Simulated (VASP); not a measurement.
Input of a VASP 6.6.1 run:

The input POSCAR:

```
BaTiO3
1.0
    4.0206704654      0.0000000000      0.0000000000
    0.0000000000      4.0206704654      0.0000000000
    0.0000000000      0.0000000000      4.0206704654
Ba Ti O
1 1 3
Direct
    0.5000000000      0.5000000000      0.5000000000
    0.0000000000      0.0000000000      0.0000000000
    0.5000000000      0.0000000000      0.0000000000
    0.0000000000      0.5000000000      0.0000000000
    0.0000000000      0.0000000000      0.5000000000
```

File INCAR.step1:

```
SYSTEM = BaTiO3
PREC     = Accurate       ! precision mode
ENCUT    = 660            ! plane-wave cutoff, eV
ISMEAR   = 0              ! smearing method
SIGMA    = 0.05           ! smearing width, eV
LREAL    = .FALSE.        ! projectors in reciprocal space
LASPH    = .TRUE.         ! aspherical terms in the spheres
NELM     = 200            ! most SCF steps
ISPIN    = 2              ! spin polarisation
MAGMOM   = 0 1 0 0 0      ! initial moments
LMAXMIX  = 4              ! l up to which the mixer works
NBANDS   = 32             ! bands
GGA      = PE             ! functional
ALGO     = Normal         ! electronic algorithm
EDIFF    = 1E-5           ! SCF threshold, eV
LWAVE    = .TRUE.         ! write WAVECAR
LCHARG   = .FALSE.        ! write CHGCAR
GGA_COMPAT= .FALSE.
```

The input INCAR.step2:

```
SYSTEM = BaTiO3
PREC     = Accurate       ! precision mode
ENCUT    = 660            ! plane-wave cutoff, eV
EDIFF    = 1E-6           ! SCF threshold, eV
ISMEAR   = 0              ! smearing method
SIGMA    = 0.05           ! smearing width, eV
LREAL    = .FALSE.        ! projectors in reciprocal space
LASPH    = .TRUE.         ! aspherical terms in the spheres
NELM     = 200            ! most SCF steps
ALGO     = Normal         ! electronic algorithm
ISIF     = 2              ! what is computed and relaxed
LWAVE    = .FALSE.        ! write WAVECAR
LCHARG   = .FALSE.        ! write CHGCAR
ISPIN    = 2              ! spin polarisation
MAGMOM   = 0 1 0 0 0      ! initial moments
LORBIT   = 11             ! projections on sites
LMAXMIX  = 4              ! l up to which the mixer works
METAGGA  = R2SCAN         ! meta-GGA
LMIXTAU  = .TRUE.       
NBANDS   = 32             ! bands
ISTART   = 1            
GGA_COMPAT= .FALSE.
```

KPOINTS

```
Automatic mesh
0
G
  6 6 6
  0 0 0
```

Potentials or basis: VASP PAW PBE potentials, release 64 (Ba_sv, Ti_sv, O).

Launch:

```sh
$ cat potpaw_PBE.64/Ba_sv/POTCAR potpaw_PBE.64/Ti_sv/POTCAR potpaw_PBE.64/O/POTCAR > POTCAR
$ cp INCAR.step1 INCAR
$ mpirun -np 1 vasp_std > vasp.out
$ cp INCAR.step2 INCAR
$ mpirun -np 1 vasp_std > vasp.out
```

What does it give for the net moment?

0.00 μB per cell.

What does it give for the pressure?

-1.8 GPa.

Predict the band gap on the k mesh.

2.10 eV (least direct gap 2.27 eV).

Caveat: the PAW data sets were made with another functional, which shifts forces and pressure a little; spin-orbit coupling is left out, which moves the levels of the heavy elements. A k mesh can miss the band edges.

Cost: the r2SCAN single point behind this (5 atoms in its input) took 7.5 min (wall time) on one MPI rank of virtual AMD Turin. The host was shared with other jobs.
